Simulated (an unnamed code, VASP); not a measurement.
GePt: VASP beside the unnamed code

File INCAR:

```
SYSTEM = GePt
  PREC = Accurate
  ENCUT = 600
  EDIFF = 1E-6
  ISMEAR = 0
  SIGMA = 0.1
  LREAL = .FALSE.
  LASPH = .TRUE.
  NELM = 100
  ALGO = Normal
  ISIF = 3
  LWAVE = .FALSE.
  LCHARG = .FALSE.
  GGA = PE
  IBRION = 2
  NSW = 90
  EDIFFG = -0.04
```

File KPOINTS:

```
regular mesh
0
G
  6 6 4
  0 0 0
```

File POSCAR:

```
GePt
1.0
    3.7376852845      0.0000000000      0.0000000000
    0.0000000000      3.7376852845      0.0000000000
    0.0000000000      0.0000000000      4.7228903730
Ge Pt
2 2
Direct
    0.0000000000      0.5000000000      0.2351000000
    0.5000000000      0.0000000000      0.7649000000
    0.0000000000      0.0000000000      0.0000000000
    0.5000000000      0.5000000000      0.0000000000
```

Input for the unnamed code:

```yaml
crystal:
  lattice:
    - [3.7376852845, 0.0, 0.0]
    - [0.0, 3.7376852845, 0.0]
    - [0.0, 0.0, 4.722890373]
  atoms:
    - { symbol: Ge, position: [0.0, 0.5, 0.2351] }
    - { symbol: Ge, position: [0.5, 0.0, 0.7649] }
    - { symbol: Pt, position: [0.0, 0.0, 0.0] }
    - { symbol: Pt, position: [0.5, 0.5, 0.0] }
basis:
  ecutwfc: 420
kpoints:
  mp_grid: { grid: [6, 6, 4] }
hamiltonian:
  xc: pbe
scf:
  occupations: { method: gaussian, width: 0.1 }
  lower_state_search: "off"
output:
  forces: true
  stress: true
  eigenvalues: true
relax:
  adjacent_minimum: "off"
  f_tol: 0.04
  max_steps: 70
  cell: { stress_tol: 0.4 }
```

Alike in both runs: task relaxation of cell and atoms; functional PBE; k mesh 6 × 6 × 4; occupations gaussian, width 0.1 eV; no spin polarisation.

|  | VASP | unnamed code |
| --- | --- | --- |
| version | VASP 6.6.1 | unnamed code |
| potentials or method | VASP PAW PBE potentials, release 64 (Ge_d, Pt), cutoff 600 eV | scalar-relativistic, plane waves, PAW |
| valence electrons in the cell | 48 | 64 |

```tsv
	VASP	unnamed code	unnamed code less VASP
gap on the k mesh at the Fermi level, each at its own relaxed structure (eV)	none	none	-
relaxed volume (Å³/atom)	21.23	22.63	+1.406
relaxed length of the cell vector where the two differ most in proportion (Å)	5.499	5.831	+0.3315
```

A gap of «none» marks a metal or a gap that the smearing closes. One of these differences is far larger than is usual between the two programs; its cause wasn't traced. VASP's potentials hold 48 valence electrons a cell and the unnamed code's 64, so a difference there can come from the potentials and not from the codes.

Spin-orbit coupling is off throughout. Noted on VASP's run: the volume moved by over 15 %.

Run times:

- unnamed code: 36 s of wall time on 1 thread of an Intel Xeon 6975P-C (Granite Rapids), started by `dft run input.yaml --threads 1 --pin off --max-ram 2560MiB --backend cpu --events-out ev --progress --plain --runs-dir out`.

Each run was timed once on a shared host, so it is rough. The unnamed code's time covers its whole relaxation, of 12 steps. The unnamed code was a development build.
